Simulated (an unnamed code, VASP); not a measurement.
**GaP: VASP beside the unnamed code**

File INCAR:

```
PREC = Accurate
ENCUT = 600
EDIFF = 1E-6
ISMEAR = 0
SIGMA = 0.01
LREAL = F
LASPH = T
NELM = 100
ALGO = Normal
ISIF = 3
LWAVE = F
LCHARG = F
GGA = PS
IBRION = 2
NSW = 80
EDIFFG = -0.01
```

KPOINTS

```
Automatic mesh
0
Gamma
  6 6 6
```

File POSCAR:

```
GaP
1.0
    6.8109520000      0.0000000000      0.0000000000
    5.7023528382      3.7245455099      0.0000000000
    5.7023528382      1.6972872422      3.3153363740
Ga P
2 2
Direct
    0.4353720000      0.4353720000      0.4353720000
    0.5646280000      0.5646280000      0.5646280000
    0.0573890000      0.0573890000      0.0573890000
    0.9426110000      0.9426110000      0.9426110000
```

Input for the unnamed code:

```yaml
crystal:
  lattice:
    - [6.810952, 0.0, 0.0]
    - [5.70235283818089, 3.724545509883635, 0.0]
    - [5.70235283818089, 1.6972872421692222, 3.3153363739994677]
  atoms:
    - { symbol: Ga, position: [0.43537199999999987, 0.435372, 0.4353719999999999] }
    - { symbol: Ga, position: [0.5646280000000002, 0.5646280000000001, 0.5646280000000001] }
    - { symbol: P, position: [0.057388999999999996, 0.057389, 0.057389] }
    - { symbol: P, position: [0.9426109999999999, 0.942611, 0.942611] }
basis:
  ecutwfc: 544.22772491976
kpoints:
  mp_grid:
    grid: [6, 6, 6]
hamiltonian:
  xc: pbesol
  dispersion: none
scf:
  occupations:
    method: gaussian
    width: 0.01
relax:
  cell: {}
```

Alike in both runs: task relaxation of cell and atoms; functional PBEsol; k mesh 6 × 6 × 6; occupations gaussian, width 0.01 eV; no spin polarisation.

```csv
,VASP,unnamed code
version,VASP 6.6.1,unnamed code
potentials or method,"VASP PAW PBE potentials, release 64 (Ga_d, P), cutoff 600 eV","plane waves, PAW"
valence electrons in the cell,36,36
```

```tsv
	VASP	unnamed code	unnamed code less VASP
relaxed volume (Å³/atom)	20.18	20.19	+0.014
relaxed length of the cell vector where the two differ most in proportion (Å)	6.727	6.729	+0.0019
```

VASP's potentials were made for PBE, not for PBEsol.
